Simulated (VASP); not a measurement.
A run of VASP 6.6.1:

File INCAR:

```
SYSTEM = PtS2
PREC     = Accurate       ! precision mode
ENCUT    = 520            ! plane-wave cutoff, eV
EDIFF    = 1E-6           ! SCF threshold, eV
ISMEAR   = 0              ! smearing method
SIGMA    = 0.05           ! smearing width, eV
LREAL    = .FALSE.        ! projectors in reciprocal space
LASPH    = .TRUE.         ! aspherical terms in the spheres
NELM     = 60             ! most SCF steps
ALGO     = Normal         ! electronic algorithm
ISIF     = 2              ! what is computed and relaxed
LWAVE    = .FALSE.        ! write WAVECAR
LCHARG   = .FALSE.        ! write CHGCAR
GGA      = PE             ! functional
IBRION   = 2              ! ionic algorithm
NSW      = 50             ! ionic steps
EDIFFG   = -0.01          ! ionic threshold
```

Contents of KPOINTS:

```
regular mesh
0
G
  9 9 4
  0 0 0
```

POSCAR

```
PtS2
1.0
    3.8270000000      0.0000000000      0.0000000000
   -1.9135000000      3.3142792203      0.0000000000
    0.0000000000      0.0000000000      6.1718000000
Pt S
1 2
Direct
    0.0000000000      0.0000000000      0.0000000000
    0.3333333333      0.6666666667      0.1889525212
    0.6666666667      0.3333333333      0.8110474788
```

Potentials or basis: VASP PAW PBE potentials, release 64 (Pt, S).

Run with:

```sh
$ cat potpaw_PBE.64/Pt/POTCAR potpaw_PBE.64/S/POTCAR > POTCAR
$ mpirun -np 1 vasp_std > vasp.out
```

Hardware: 1 thread of Intel Xeon 8481C (shared host).

Task: Estimate the wall time of this run.

Result: Wall time 84 s on 1 thread of Intel Xeon 8481C, on a shared host, peak memory 0.22 GiB. Counts: scf iterations 31, k points 43, ion steps 4.
